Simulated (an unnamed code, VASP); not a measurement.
# Pt: VASP beside the unnamed code

File INCAR:

```
  ALGO = Normal
  EDIFF = 1E-7
  ENCUT = 520
  ISIF = 2
  ISMEAR = -1
  LASPH = True
  LCHARG = True
  LELF = True
  LREAL = False
  LVHAR = True
  LWAVE = False
  NBANDS = 11
  NELM = 80
  PREC = Accurate
  SIGMA = 0.1
```

The input KPOINTS:

```
k-points
0
Gamma
  16 16 16
```

Contents of POSCAR:

```
Pt
1.0
   -1.5917963675      1.5917963675      1.5917963675
    1.5917963675     -1.5917963675      1.5917963675
    1.5917963675      1.5917963675     -1.5917963675
Pt
1
Direct
    0.0000000000      0.0000000000      0.0000000000
```

Input for the unnamed code:

```yaml
crystal:
  lattice:
    - [-1.5917963675, 1.5917963675, 1.5917963675]
    - [1.5917963675, -1.5917963675, 1.5917963675]
    - [1.5917963675, 1.5917963675, -1.5917963675]
  atoms:
    - { symbol: Pt, position: [0.0, 0.0, 0.0] }
hamiltonian:
  xc: lda
  pseudopotentials:
    kind: paw
    paw:
      Pt: "pseudopotentials/Pt.paw"
basis:
  ecutwfc: 420
  fft_grid_basis: typed
kpoints:
  mp_grid: { grid: [16, 16, 16], shift: [0, 0, 0] }
magnetization:
  spin_polarized: false
scf:
  occupations: { method: fermi_dirac, width: 0.1 }
  lower_state_search: "off"
output:
  stress: true
```

Alike in both runs: task single point; functional LDA; k mesh 16 × 16 × 16; occupations fermi-dirac, width 0.1 eV; no spin polarisation.

|  | VASP | unnamed code |
| --- | --- | --- |
| version | VASP 6.6.1 | unnamed code |
| potentials or method | VASP PAW LDA potentials, release 64 (Pt), cutoff 520 eV | plane waves (420 eV) with PAW, scalar-relativistic |
| valence electrons in the cell | 10 | 18 |

The unnamed code gave:

| Item | Value |
| --- | --- |
| pressure (GPa) | -18.4 |

**Question.** What did VASP give for the same quantities?

**Answer.** Pressure (GPa): -17.9.

LDA's correlation is that of Perdew and Zunger in VASP and of Perdew and Wang (1992) in the unnamed code. VASP's potentials hold 10 valence electrons a cell and the unnamed code's 18, so a difference there can come from the potentials and not from the codes.

Spin-orbit coupling is off throughout.

How long it took:

- unnamed code: 0.75 s of wall time on 2 threads of an Arm Neoverse V2.

Each run was timed once on a host shared with other jobs, which can slow it. A time includes anything else that the run computed. The unnamed code was a development build. These times show the scale of the cost.
